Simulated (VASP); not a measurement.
Crystal: B6Br.

```xyz
7
Lattice="4.2208 0.0000 0.0000 0.0000 4.2208 0.0000 0.0000 0.0000 4.2208" Properties=species:S:1:pos:R:3 pbc="T T T"
B     0.8737    2.1104    2.1104
B     2.1104    0.8737    2.1104
B     3.3471    2.1104    2.1104
B     2.1104    3.3471    2.1104
B     2.1104    2.1104    0.8737
B     2.1104    2.1104    3.3471
Br    0.0000    0.0000    0.0000
```

The cell was generated, and may not be a known phase.

```yaml
Program: VASP 6.6.1
Task: relaxation of cell and atoms
Functional: PBE
Potentials_or_basis: VASP PAW PBE potentials, release 64 (B, Br)
Cutoff: 500 eV
k_mesh: 4 × 4 × 4
Occupations: gaussian, width 0.1 eV
Spin: no spin polarisation
```

At the start: pressure 4.3 GPa; volume 10.74 Å³/atom.

Question: How do energy, volume and symmetry change on relaxing?

Answer: Over 4 steps the energy falls by 46.2 meV/atom and the volume is 10.89 Å³/atom (+1.3 %); space group Pm-3m (No. 221, to 0.1 Å) before and after.

The path:
```
step  energy change (eV)  largest force (eV/Å)  pressure (GPa)  volume (Å³)
   1              0.0000                2.5534            4.29        75.20
   2              1.0830                5.7663           -0.38        78.37
   3             -0.3233                0.0786           -0.07        76.23
   4             -0.3236                0.0028            0.01        76.20
```

Final structure:
```
B Br
1.0
     4.23957    0.00000    0.00000
     0.00000    4.23957    0.00000
     0.00000    0.00000    4.23957
B Br
6 1
Direct
  0.19738 0.50000 0.50000
  0.50000 0.19738 0.50000
  0.80262 0.50000 0.50000
  0.50000 0.80262 0.50000
  0.50000 0.50000 0.19738
  0.50000 0.50000 0.80262
  0.00000 0.00000 0.00000
```

Caveat: the k points lie up to 0.37 Å⁻¹ apart in the final cell, too coarse for converged energies and pressures of a metal; an odd number of electrons without spin polarisation forces a metal; a magnetic or distorted state may lie lower.

Time and hardware: the PBE cell relaxation behind this (7 atoms in its input) took 41 s of wall time on one MPI rank of Intel Xeon (Emerald Rapids). Launch command: `mpirun -np 1 vasp_std > vasp.out`. The host was shared, so the time is rough.
